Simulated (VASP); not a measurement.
# BAs in VASP: single point with PBE+D3(BJ)

Aim: the single point of BAs with PBE+D3(BJ).

Everything below comes from runs of VASP 6.6.1. Logs are shortened: lines on timing, memory, paths and dates and some standing lists are left out, and cuts for length are marked.

**1. The cell of the first run**

The cell holds a slab with vacuum, 4 atoms: a = 3.375 Å, b = 3.375 Å, c = 17.500 Å, α = 90.00°, β = 90.00°, γ = 120.00°.

**2. Single point, PBE+D3(BJ)**

Contents of INCAR:

```
  PREC = Accurate
  ENCUT = 420
  EDIFF = 1E-6
  ISMEAR = 0
  SIGMA = 0.05
  LREAL = False
  LASPH = True
  NELM = 120
  ALGO = Normal
  ISIF = 2
  LWAVE = False
  LCHARG = True
  LDIPOL = True
  IDIPOL = 3
  DIPOL = 0.5 0.5 0.352
  GGA = PE
  IVDW = 12
  LELF = True
  LVHAR = True
  LVACPOTAV = True
  NBANDS = 16
  GGA_COMPAT = False
  NELMDL = -8
```

Contents of KPOINTS:

```
regular mesh
0
Gamma
  9 9 1
```

Contents of POSCAR:

```
BAs
1.0
    3.3752581671      0.0000000000      0.0000000000
   -1.6876290836      2.9230593170      0.0000000000
    0.0000000000      0.0000000000     17.5000000000
B As
2 2
Direct
    0.3333333333      0.6666666667      0.2571428571
    0.6666666667      1.3333333333      0.4474285714
    0.6666666667      0.3333333333      0.2571428571
    1.0000000000      1.0000000000      0.4474285714
```

Potentials or basis: VASP PAW PBE potentials, release 64 (B, As).

Run with:

```bash
$ cat potpaw_PBE.64/B/POTCAR potpaw_PBE.64/As/POTCAR > POTCAR
$ mpirun -np 1 vasp_std > vasp.out
```

OUTCAR:

```text
PREC = Accurate
   ENCUT = 420
   EDIFF = 1E-6
   ISMEAR = 0
   LREAL = False
   LASPH = True
   NELM = 120
   ISIF = 2
   GGA = PE
   IVDW = 12
   NELMDL = -8
 IVDW          = 12

 ion  position               nearest neighbor table
   1  0.333  0.667  0.257-   3 1.95   3 1.95   3 1.95
   2  0.667  0.333  0.447-   4 1.95   4 1.95   4 1.95
   3  0.667  0.333  0.257-   1 1.95   1 1.95   1 1.95
   4  0.000  0.000  0.447-   2 1.95   2 1.95   2 1.95

  LATTYP: Found a hexagonal cell.
 ALAT       =     3.3752581671
 C/A-ratio  =     5.1847885802

  Lattice vectors:

 A1 = (   3.3752581671,   0.0000000000,   0.0000000000)
 A2 = (  -1.6876290836,   2.9230593170,   0.0000000000)
 A3 = (   0.0000000000,   0.0000000000,  17.5000000000)

Analysis of symmetry for initial positions (statically):
=====================================================================
 Subroutine PRICEL returns:
 Original cell was already a primitive cell.

 Routine SETGRP: Setting up the symmetry group for a
 hexagonal supercell.

 Subroutine GETGRP returns: Found  6 space group operations
 (whereof  6 operations were pure point group operations)
 out of a pool of 24 trial point group operations.

The static configuration has the point symmetry C_3v.

Analysis of symmetry for dynamics (positions and initial velocities):
=====================================================================
 Subroutine PRICEL returns:
 Original cell was already a primitive cell.

 Routine SETGRP: Setting up the symmetry group for a
 hexagonal supercell.

 Subroutine GETGRP returns: Found  6 space group operations
 (whereof  6 operations were pure point group operations)
 out of a pool of 24 trial point group operations.

The dynamic configuration has the point symmetry C_3v.

 Subroutine INISYM returns: Found  6 space group operations
 (whereof  6 operations are pure point group operations),
 and found     1 'primitive' translations

----------------------------------------------------------------------------------------

                                     Primitive cell

  volume of cell :     172.6564

  direct lattice vectors                    reciprocal lattice vectors
     3.375258167  0.000000000  0.000000000     0.296273633  0.171053662  0.000000000
    -1.687629084  2.923059317  0.000000000     0.000000000  0.342107324  0.000000000
     0.000000000  0.000000000 17.500000000     0.000000000  0.000000000  0.057142857

  length of vectors
     3.375258167  3.375258167 17.500000000     0.342107324  0.342107324  0.057142857

  position of ions in fractional coordinates (direct lattice)
     0.333333333  0.666666667  0.257142857
     0.666666667  0.333333333  0.447428571
     0.666666667  0.333333333  0.257142857
     0.000000000  0.000000000  0.447428571

  ion indices of the primitive-cell ions
   primitive index   ion index
                 1           1
                 2           2
                 3           3
                 4           4

----------------------------------------------------------------------------------------

 KPOINTS: regular mesh

Automatic generation of k-mesh.
 Grid dimensions read from file:
 generate k-points for:    9    9    1

 Generating k-lattice:

  Cartesian coordinates                     Fractional coordinates (reciprocal lattice)
     0.032919293  0.019005962  0.000000000     0.111111111  0.000000000  0.000000000
     0.000000000  0.038011925  0.000000000     0.000000000  0.111111111  0.000000000
     0.000000000  0.000000000  0.057142857     0.000000000  0.000000000  1.000000000

  Length of vectors
     0.038011925  0.038011925  0.057142857

  Shift w.r.t. Gamma in fractional coordinates (k-lattice)
     0.000000000  0.000000000  0.000000000

 Subroutine IBZKPT returns following result:
 ===========================================

 Found     12 irreducible k-points:

 Following reciprocal coordinates:
            Coordinates               Weight
  0.000000  0.000000  0.000000      1.000000
  0.111111 -0.000000  0.000000      6.000000
  0.222222 -0.000000  0.000000      6.000000
  0.333333  0.000000  0.000000      6.000000
  0.444444 -0.000000  0.000000      6.000000
  0.111111  0.111111  0.000000      6.000000
  0.222222  0.111111  0.000000     12.000000
  0.333333  0.111111  0.000000     12.000000
  0.444444  0.111111  0.000000      6.000000
  0.222222  0.222222  0.000000      6.000000
  0.333333  0.222222  0.000000     12.000000
  0.333333  0.333333  0.000000      2.000000
   k-points           NKPTS =     12   k-points in BZ     NKDIM =     12   number of bands    NBANDS=     16
   number of dos      NEDOS =    301   number of ions     NIONS =      4
   total plane-waves  NPLWV =  69120
   dimension x,y,z NGX =    24 NGY =   24 NGZ =  120
   dimension x,y,z NGXF=    48 NGYF=   48 NGZF=  240
   ions per type =               2   2
   NGX,Y,Z   is equivalent  to a cutoff of  11.82, 11.82, 11.40 a.u.
   NGXF,Y,Z  is equivalent  to a cutoff of  23.64, 23.64, 22.80 a.u.
 SYSTEM =  unknown system
   PREC   = accura    normal or accurate (medium, high low for compatibility)
   ISTART =      0    job   : 0-new  1-cont  2-samecut
   ICHARG =      2    charge: 1-file 2-atom 10-const
   ISPIN  =      1    spin polarized calculation?
   LNONCOLLINEAR =      F non collinear calculations
   LSORBIT =      F    spin-orbit coupling
   LASPH  =      T    aspherical Exc in radial PAW
   ENCUT  =  420.0 eV  30.87 Ry    5.56 a.u.   5.64  5.64 29.24*2*pi/ulx,y,z
   NELM   =    120;   NELMIN=  2; NELMDL= -8     # of ELM steps
   EDIFF  = 0.1E-05   stopping-criterion for ELM
   LREAL  =      F    real-space projection
   EDIFFG = 0.1E-04   stopping-criterion for IOM
   NSW    =      0    number of steps for IOM
   IBRION =     -1    ionic relax: 0-MD 1-quasi-New 2-CG
   NFREE  =      0    steps in history (QN), initial steepest desc. (CG)
   ISIF   =      2    stress and relaxation
   ISYM   =      2    0-nonsym 1-usesym 2-fastsym
   POTIM  = 0.5000    time-step for ionic-motion
   TEBEG  =    0.0;   TEEND  =   0.0 temperature during run
   PSTRESS=    0.0 pullay stress
   NELECT =      16.0000    total number of electrons
   NUPDOWN=      -1.0000    fix difference up-down
   EMIN   =  10.00;   EMAX   =-10.00  energy-range for DOS
   EFERMI =   0.00;   METHOD = LEGACY
   ISMEAR =     0;   SIGMA  =   0.05  broadening in eV -4-tet -1-fermi 0-gaus
   EFERMI_NEDOS =   21; number of points for ismear=-14 and -15
   IALGO  =     38    algorithm
   IMIX   =      4    mixing-type and parameters
     AMIX     =   0.40;   BMIX     =  1.00
     AMIX_MAG =   1.60;   BMIX_MAG =  1.00
  volume/ion in A,a.u.               =      43.16       291.29
  Fermi-wavevector in a.u.,A,eV,Ry     =   0.740833  1.399972  7.467343  0.548834
  Thomas-Fermi vector in A             =   1.835330
   LORBIT       =      0    0 simple, 1 ext, 2 COOP (PROOUT), +10 PAW based schemes
   GGA     = PE    functional components
   LHFCALC =     F    Hartree Fock is set to
   AEXX    =    0.0000 exact exchange contribution
   IVDW    =    12    specifies the selected vdW correction
   LEPSILON=     F    determine dielectric tensor
   LRPA    =     F    only Hartree local field effects (RPA)
 non-spin polarized calculation
 Gauss-broadening in eV      SIGMA  =   0.05
  energy-cutoff  :      420.00
  volume of cell :      172.66
 maximum number of plane-waves:      3407
 NGX is ok and might be reduce to    24
   NGX = 11   NGY = 11   NGZ = 59

 dipolmoment           0.000000      0.000000     -0.012542 electrons x Angstroem

 number of electron      15.9999998 magnetization

 dipolmoment           0.000000      0.000000      0.011536 electrons x Angstroem

 Free energy of the ion-electron system (eV)
  ---------------------------------------------------
  ext. energy  EPLUGINS =         0.00000000
  ---------------------------------------------------
  free energy    TOTEN  =       -21.17292947 eV

  energy without entropy =      -21.17292947  energy(sigma->0) =      -21.17292947

 E-fermi :  -1.3835     XC(G=0):  -4.3080

 val. band max:       -1.5930594891   @ k =   0.3333   0.3333   0.0000
 cond. band min:      -1.0027797230   @ k =   0.3333   0.3333   0.0000
 fundamental gap:      0.5902797661
 Fermi energy:        -1.3835268534

 k-point     1 :       0.0000    0.0000    0.0000
  band No.  band energies     occupation
      1     -15.6900      2.00000
      2     -15.2324      2.00000
      3      -6.4641      2.00000
      4      -4.4941      2.00000
      5      -3.2074      2.00000
      6      -3.2074      2.00000
[... 8 lines left out ...]
     15       3.3649      0.00000
     16       3.3649      0.00000

 k-point     2 :       0.1111   -0.0000    0.0000
  band No.  band energies     occupation
      1     -15.5161      2.00000
      2     -15.0624      2.00000
      3      -6.2668      2.00000
      4      -4.3360      2.00000
      5      -4.2631      2.00000
      6      -4.0355      2.00000
[... 8 lines left out ...]
     15       3.9025      0.00000
     16       4.1112      0.00000

 k-point     3 :       0.2222   -0.0000    0.0000
  band No.  band energies     occupation
      1     -15.0053      2.00000
      2     -14.5651      2.00000
      3      -6.3210      2.00000
      4      -6.0535      2.00000
      5      -5.6465      2.00000
      6      -4.3083      2.00000
[... 8 lines left out ...]
     15       4.6439      0.00000
     16       5.5452      0.00000

 k-point     4 :       0.3333    0.0000    0.0000
  band No.  band energies     occupation
      1     -14.2095      2.00000
      2     -13.8019      2.00000
      3      -8.3146      2.00000
      4      -7.9998      2.00000
      5      -4.9383      2.00000
      6      -4.7250      2.00000
[... 8 lines left out ...]
     15       5.6891      0.00000
     16       7.0517      0.00000

 k-point     5 :       0.4444   -0.0000    0.0000
  band No.  band energies     occupation
      1     -13.3591      2.00000
      2     -13.0410      2.00000
      3      -9.7352      2.00000
      4      -9.4693      2.00000
      5      -5.2837      2.00000
      6      -5.0063      2.00000
[... 8 lines left out ...]
     15       6.9806      0.00000
     16       7.2042      0.00000

 k-point     6 :       0.1111    0.1111    0.0000
  band No.  band energies     occupation
      1     -15.1734      2.00000
      2     -14.7283      2.00000
      3      -5.8885      2.00000
      4      -5.6058      2.00000
      5      -5.3712      2.00000
      6      -4.3028      2.00000
[... 8 lines left out ...]
     15       4.1197      0.00000
     16       4.4713      0.00000

 k-point     7 :       0.2222    0.1111    0.0000
  band No.  band energies     occupation
      1     -14.5147      2.00000
      2     -14.0914      2.00000
      3      -7.4096      2.00000
      4      -7.1457      2.00000
      5      -5.2364      2.00000
      6      -5.0933      2.00000
[... 8 lines left out ...]
     15       5.0396      0.00000
     16       5.2660      0.00000

 k-point     8 :       0.3333    0.1111    0.0000
  band No.  band energies     occupation
      1     -13.6482      2.00000
      2     -13.2800      2.00000
      3      -9.0885      2.00000
      4      -8.8037      2.00000
      5      -5.8260      2.00000
      6      -5.5436      2.00000
[... 8 lines left out ...]
     15       6.4398      0.00000
     16       6.8397      0.00000

 k-point     9 :       0.4444    0.1111    0.0000
  band No.  band energies     occupation
      1     -13.0836      2.00000
      2     -12.8128      2.00000
      3      -9.8695      2.00000
      4      -9.6483      2.00000
      5      -6.0273      2.00000
      6      -5.7359      2.00000
[... 8 lines left out ...]
     15       6.5908      0.00000
     16       6.9072      0.00000

 k-point    10 :       0.2222    0.2222    0.0000
  band No.  band energies     occupation
      1     -13.7630      2.00000
      2     -13.3790      2.00000
      3      -8.5205      2.00000
      4      -8.3152      2.00000
      5      -6.4327      2.00000
      6      -6.2087      2.00000
[... 8 lines left out ...]
     15       5.2284      0.00000
     16       5.5654      0.00000

 k-point    11 :       0.3333    0.2222    0.0000
  band No.  band energies     occupation
      1     -12.9906      2.00000
      2     -12.7001      2.00000
      3      -9.5043      2.00000
      4      -9.3041      2.00000
      5      -7.1156      2.00000
      6      -6.8616      2.00000
[... 8 lines left out ...]
     15       6.0311      0.00000
     16       6.6413      0.00000

 k-point    12 :       0.3333    0.3333    0.0000
  band No.  band energies     occupation
      1     -12.6493      2.00000
      2     -12.4235      2.00000
      3      -9.6016      2.00000
      4      -9.4366      2.00000
      5      -7.7152      2.00000
      6      -7.5201      2.00000
[... 8 lines left out ...]
     15       7.0190      0.00000
     16       7.1715      0.00000

------------------------ aborting loop because EDIFF is reached ----------------------------------------

 Edisp (eV)   -0.79434

 E8    (eV) :    -0.3289

  FORCE on cell =-STRESS in cart. coord.  units (eV):
  Direction    XX          YY          ZZ          XY          YZ          ZX
  --------------------------------------------------------------------------------------
  -------------------------------------------------------------------------------------
  Total       0.14515     0.14515     0.71022    -0.00000     0.00000     0.00000
  in kB       1.34697     1.34697     6.59057    -0.00000     0.00000     0.00000
  external pressure =        3.09 kB  Pullay stress =        0.00 kB

 VOLUME and BASIS-vectors are now :
 -----------------------------------------------------------------------------
  energy-cutoff  :      420.00
  volume of cell :      172.66
      direct lattice vectors                 reciprocal lattice vectors
     3.375258167  0.000000000  0.000000000     0.296273633  0.171053662  0.000000000
    -1.687629084  2.923059317  0.000000000     0.000000000  0.342107324  0.000000000
     0.000000000  0.000000000 17.500000000     0.000000000  0.000000000  0.057142857

 POSITION                                       TOTAL-FORCE (eV/Angst)
 -----------------------------------------------------------------------------------
     -0.00000      1.94871      4.50000         0.000000      0.000000     -0.175478
      1.68763      0.97435      7.83000         0.000000      0.000000     -0.005473
      1.68763      0.97435      4.50000        -0.000000     -0.000000     -0.043967
      0.00000      0.00000      7.83000        -0.000000     -0.000000      0.224918
 -----------------------------------------------------------------------------------
    total drift:                                0.000001     -0.000001      0.000045

  FREE ENERGIE OF THE ION-ELECTRON SYSTEM (eV)
  ---------------------------------------------------
  free  energy   TOTEN  =       -21.9672735107 eV

  energy  without entropy=      -21.9672735107  energy(sigma->0) =      -21.96727351

 vacuum level on the upper side and lower side of the slab         3.500         3.288
```

It took 44 s on 1 thread of Intel Xeon 8481C, shared host; peak memory 0.25 GiB.

What came out:

| Quantity | Value |
| --- | --- |
| Free energy | -21.9673 eV |
| Largest force | 0.225 eV/Å |
| Band gap on the k mesh | 0.59 eV |
| Dispersion energy per atom | -0.199 eV |

Forces on the atoms (eV/Å):
```
B    0.000  0.000 -0.175
B    0.000  0.000 -0.005
As   0.000  0.000 -0.044
As   0.000  0.000  0.225
```

Levels at points of the mesh, in eV from the valence-band top:
```tsv
k point	band 5	band 6	band 7	band 8	band 9	band 10	band 11	band 12
(0.00, 0.00, 0.00)	-1.61	-1.61	-1.42	-1.42	3.62	3.85	4.04	4.55
```

Caveat: semilocal functionals underestimate gaps, and a narrow one can read as zero.
